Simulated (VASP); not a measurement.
# TiS2 (P-3m1) in VASP: further runs, part 2 of 2

VASP 6.6.1.

### Step 3. Single point, PBE+D3(BJ) (the distance across one plane changed)

Input file INCAR:

```
PREC     = Accurate       # precision mode
ENCUT    = 500            # plane-wave cutoff, eV
EDIFF    = 1E-6           # SCF threshold, eV
ISMEAR   = 0              # smearing method
SIGMA    = 0.15           # smearing width, eV
LREAL    = F              # projectors in reciprocal space
LASPH    = T              # aspherical terms in the spheres
NELM     = 120            # most SCF steps
ALGO     = Normal         # electronic algorithm
ISIF     = 2              # what is computed and relaxed
LWAVE    = F              # write WAVECAR
LCHARG   = F              # write CHGCAR
GGA      = PE             # functional
IVDW     = 12             # dispersion correction
NBANDS   = 46             # bands
GGA_COMPAT= F
```

Input file KPOINTS:

```
regular mesh
0
Gamma
  13 13 3
```

Input file POSCAR:

```
TiS2
1.0
   -3.3590627870      0.0000000000      0.0000000000
   -1.6795313935     -2.9090337065      0.0000000000
    0.0000000000      0.0000000000     17.2942886415
Ti S
3 6
Direct
    0.3333333333      0.3333333333      0.4783165409
    0.3333333333      0.3333333333      0.7972245608
    0.3333333333      0.3333333333      0.1594085211
    0.6666666667      0.6666666667      0.5609385983
    0.6666666667      0.6666666667      0.8798424787
    0.6666666667      0.6666666667      0.2420308130
    0.0000000000      0.0000000000      0.7146022689
    0.0000000000      0.0000000000      0.0767906032
    0.0000000000      0.0000000000      0.3956944835
```

Potentials or basis: VASP PAW PBE potentials, release 64 (Ti_sv, S).

Launch:

```bash
$ cat potpaw_PBE.64/Ti_sv/POTCAR potpaw_PBE.64/S/POTCAR > POTCAR
$ mpirun -np 1 vasp_std > vasp.out
```

OUTCAR:

```text
PREC = Accurate
   ENCUT = 500
   EDIFF = 1E-6
   ISMEAR = 0
   LREAL = F
   LASPH = T
   NELM = 120
   ISIF = 2
   GGA = PE
   IVDW = 12
 IVDW          = 12

 ion  position               nearest neighbor table
   1  0.333  0.333  0.478-   4 2.41   9 2.41   4 2.41   9 2.41   9 2.41   4 2.41
   2  0.333  0.333  0.797-   5 2.41   5 2.41   5 2.41   7 2.41   7 2.41   7 2.41
   3  0.333  0.333  0.159-   8 2.41   8 2.41   8 2.41   6 2.41   6 2.41   6 2.41
   4  0.667  0.667  0.561-   1 2.41   1 2.41   1 2.41
[... 1401 lines left out ...]
  Total      -0.01926    -0.01926    -0.36215    -0.00000     0.00000     0.00000
  in kB      -0.18263    -0.18263    -3.43345    -0.00000     0.00000     0.00000
  external pressure =       -1.27 kB  Pullay stress =        0.00 kB

 VOLUME and BASIS-vectors are now :
 -----------------------------------------------------------------------------
  energy-cutoff  :      500.00
  volume of cell :      168.99
      direct lattice vectors                 reciprocal lattice vectors
    -3.359062787  0.000000000  0.000000000    -0.297702086  0.171878380  0.000000000
    -1.679531394 -2.909033706  0.000000000     0.000000000 -0.343756759  0.000000000
     0.000000000  0.000000000 17.294288641     0.000000000  0.000000000  0.057822558

 POSITION                                       TOTAL-FORCE (eV/Angst)
 -----------------------------------------------------------------------------------
     -1.67953     -0.96968      8.27214         0.000000     -0.000000      0.000000
     -1.67953     -0.96968     13.78743        -0.000000     -0.000000     -0.006717
     -1.67953     -0.96968      2.75686         0.000000      0.000000      0.006717
     -3.35906     -1.93936      9.70103        -0.000000      0.000000     -0.009234
     -3.35906     -1.93936     15.21625         0.000000      0.000000      0.177910
     -3.35906     -1.93936      4.18575        -0.000000     -0.000000     -0.010044
      0.00000      0.00000     12.35854        -0.000000     -0.000000      0.010044
      0.00000      0.00000      1.32804        -0.000000     -0.000000     -0.177910
      0.00000      0.00000      6.84325         0.000000     -0.000000      0.009234
 -----------------------------------------------------------------------------------
    total drift:                               -0.000001     -0.000000      0.000009

  FREE ENERGIE OF THE ION-ELECTRON SYSTEM (eV)
  ---------------------------------------------------
  free  energy   TOTEN  =       -63.2357264019 eV

  energy  without entropy=      -63.2223494688  energy(sigma->0) =      -63.22903794
```

Run time: 9.2 min. Hardware: 1 thread of Oxide Virtual Turin-like, shared host; peak memory 0.42 GiB.

Results:

- Free energy: -63.2357 eV
- Pressure: -0.1 GPa
- Largest force: 0.178 eV/Å
- Band gap on the k mesh: zero (bands 36 and 37 overlap by 0.26 eV)
- Dispersion energy per atom: -0.393 eV

Forces on the atoms (eV/Å):
```
Ti   0.000  0.000  0.000
Ti   0.000  0.000 -0.007
Ti   0.000  0.000  0.007
S    0.000  0.000 -0.009
S    0.000  0.000  0.178
S    0.000  0.000 -0.010
S    0.000  0.000  0.010
S    0.000  0.000 -0.178
S    0.000  0.000  0.009
```

Stress tensor (GPa, compression positive):
```
-0.02  0.00  0.00
 0.00 -0.02  0.00
 0.00  0.00 -0.34
```

Caveat: the cell differs from its parent crystal (the distance across one plane changed).

### Step 4. Single point, PBE+D3(BJ) (the distance across one plane changed)

Input file INCAR:

```
SYSTEM = TiS2
  ALGO = Normal
  EDIFF = 1E-6
  ENCUT = 500
  GGA = PE
  GGA_COMPAT = .FALSE.
  ISIF = 2
  ISMEAR = 0
  IVDW = 12
  LASPH = .TRUE.
  LCHARG = .FALSE.
  LREAL = .FALSE.
  LWAVE = .FALSE.
  NBANDS = 46
  NELM = 120
  PREC = Accurate
  SIGMA = 0.15
```

Input file KPOINTS:

```
k-points
0
G
  13 13 3
  0 0 0
```

Input file POSCAR:

```
TiS2
1.0
   -3.3590627870      0.0000000000      0.0000000000
   -1.6795313935     -2.9090337065      0.0000000000
    0.0000000000      0.0000000000     17.5442886415
Ti S
3 6
Direct
    0.3333333333      0.3333333333      0.4715006969
    0.3333333333      0.3333333333      0.7858643886
    0.3333333333      0.3333333333      0.1571370052
    0.6666666667      0.6666666667      0.5529454187
    0.6666666667      0.6666666667      0.8673050299
    0.6666666667      0.6666666667      0.2385819582
    0.0000000000      0.0000000000      0.7044194355
    0.0000000000      0.0000000000      0.0756963638
    0.0000000000      0.0000000000      0.3900559750
```

Potentials or basis: VASP PAW PBE potentials, release 64 (Ti_sv, S).

Launch:

```bash
$ cat potpaw_PBE.64/Ti_sv/POTCAR potpaw_PBE.64/S/POTCAR > POTCAR
$ mpirun -np 1 vasp_std > vasp.out
```

OUTCAR:

```text
SYSTEM = TiS2
   EDIFF = 1E-6
   ENCUT = 500
   GGA = PE
   ISIF = 2
   ISMEAR = 0
   IVDW = 12
   LASPH = .TRUE.
   LREAL = .FALSE.
   NELM = 120
   PREC = Accurate
 IVDW          = 12

 ion  position               nearest neighbor table
   1  0.333  0.333  0.472-   4 2.41   4 2.41   4 2.41   9 2.41   9 2.41   9 2.41
   2  0.333  0.333  0.786-   5 2.41   5 2.41   5 2.41   7 2.41   7 2.41   7 2.41
   3  0.333  0.333  0.157-   8 2.41   8 2.41   8 2.41   6 2.41   6 2.41   6 2.41
   4  0.667  0.667  0.553-   1 2.41   1 2.41   1 2.41
   5  0.667  0.667  0.867-   2 2.41   2 2.41   2 2.41
[... 1400 lines left out ...]
  Total       0.00985     0.00985    -0.29657     0.00000     0.00000     0.00000
  in kB       0.09202     0.09202    -2.77163     0.00000     0.00000     0.00000
  external pressure =       -0.86 kB  Pullay stress =        0.00 kB

 VOLUME and BASIS-vectors are now :
 -----------------------------------------------------------------------------
  energy-cutoff  :      500.00
  volume of cell :      171.44
      direct lattice vectors                 reciprocal lattice vectors
    -3.359062787  0.000000000  0.000000000    -0.297702086  0.171878380  0.000000000
    -1.679531394 -2.909033706  0.000000000     0.000000000 -0.343756759  0.000000000
     0.000000000  0.000000000 17.544288641     0.000000000  0.000000000  0.056998606

 POSITION                                       TOTAL-FORCE (eV/Angst)
 -----------------------------------------------------------------------------------
     -1.67953     -0.96968      8.27214        -0.000000      0.000000     -0.000000
     -1.67953     -0.96968     13.78743        -0.000000     -0.000000     -0.024164
     -1.67953     -0.96968      2.75686         0.000000      0.000000      0.024164
     -3.35906     -1.93936      9.70103         0.000000      0.000000     -0.010404
     -3.35906     -1.93936     15.21625        -0.000000      0.000000      0.181896
     -3.35906     -1.93936      4.18575        -0.000000     -0.000000     -0.014367
      0.00000      0.00000     12.35854        -0.000000      0.000000      0.014367
      0.00000      0.00000      1.32804         0.000000      0.000000     -0.181896
      0.00000      0.00000      6.84325         0.000000     -0.000000      0.010404
 -----------------------------------------------------------------------------------
    total drift:                               -0.000001     -0.000000      0.000052

  FREE ENERGIE OF THE ION-ELECTRON SYSTEM (eV)
  ---------------------------------------------------
  free  energy   TOTEN  =       -63.1977390924 eV

  energy  without entropy=      -63.1851102298  energy(sigma->0) =      -63.19142466
```

OSZICAR:

```text
N       E                     dE             d eps       ncg     rms          rms(c)
DAV:   1     0.857273361042E+03    0.85727E+03   -0.33515E+04  5192   0.158E+03
DAV:   2     0.688285227462E+02   -0.78844E+03   -0.76444E+03  5256   0.469E+02
DAV:   3    -0.577485371934E+02   -0.12658E+03   -0.12214E+03  7784   0.162E+02
DAV:   4    -0.697940288024E+02   -0.12045E+02   -0.12006E+02  7848   0.462E+01
[... 10 lines left out ...]
DAV:  15    -0.596985173596E+02   -0.10026E-04   -0.27479E-04  7340   0.749E-02    0.822E-02
DAV:  16    -0.596985206246E+02   -0.32650E-05   -0.18022E-05  6632   0.254E-02    0.534E-02
DAV:  17    -0.596985160885E+02    0.45360E-05   -0.95445E-06  6804   0.162E-02    0.346E-02
DAV:  18    -0.596985109076E+02    0.51809E-05   -0.32950E-05  7036   0.322E-02    0.644E-03
DAV:  19    -0.596985105625E+02    0.34518E-06   -0.18016E-06  3874   0.863E-03
   1 F= -.63197739E+02 E0= -.63191425E+02  d E =-.126289E-01
```

stdout:

```text
POSCAR found type information on POSCAR TiS
 POSCAR found :  2 types and       9 ions
 scaLAPACK will be used
 LDA part: xc-table for (Slater+PW92), standard interpolation
 POSCAR, INCAR and KPOINTS ok, starting setup
 FFT: planning ... GRIDC
 FFT: planning ... GRID_SOFT
 FFT: planning ... GRID
 WAVECAR not read
 entering main loop
```

It took 8.2 min on 1 thread of Oxide Virtual Turin-like, shared host; peak memory 0.43 GiB.

Results:

```yaml
Free_energy: -63.1977 eV
Pressure: -0.1 GPa
Largest_force: 0.182 eV/Å
Band_gap_on_the_k_mesh: zero (bands 36 and 37 overlap by 0.25 eV)
Dispersion_energy_per_atom: -0.389 eV
```

Forces on the atoms (eV/Å):
```
Ti   0.000  0.000  0.000
Ti   0.000  0.000 -0.024
Ti   0.000  0.000  0.024
S    0.000  0.000 -0.010
S    0.000  0.000  0.182
S    0.000  0.000 -0.014
S    0.000  0.000  0.014
S    0.000  0.000 -0.182
S    0.000  0.000  0.010
```

Caveat: the cell differs from its parent crystal (the distance across one plane changed).

### Step 5. Summary

| cell | gap on the mesh (eV) | pressure (GPa) | largest force (eV/Å) |
| --- | --- | --- | --- |
| a = 3.359, b = 3.359, c = 17.044 Å, angles 90.0, 90.0, 60.0°, 9 atoms | none | -0.2 | 0.16 |
| a = 3.359, b = 3.359, c = 17.294 Å, angles 90.0, 90.0, 60.0°, 9 atoms | none | -0.1 | 0.18 |
| a = 3.359, b = 3.359, c = 17.544 Å, angles 90.0, 90.0, 60.0°, 9 atoms | none | -0.1 | 0.18 |

Alike in all rows: task single point; level PBE+D3(BJ); potentials or basis VASP PAW PBE potentials, release 64 (Ti_sv, S); no spin polarisation; k mesh 13 × 13 × 3; cutoff (eV) 500; smearing gaussian 0.15 eV.

Absolute energies hang on the potentials; compare differences alone.
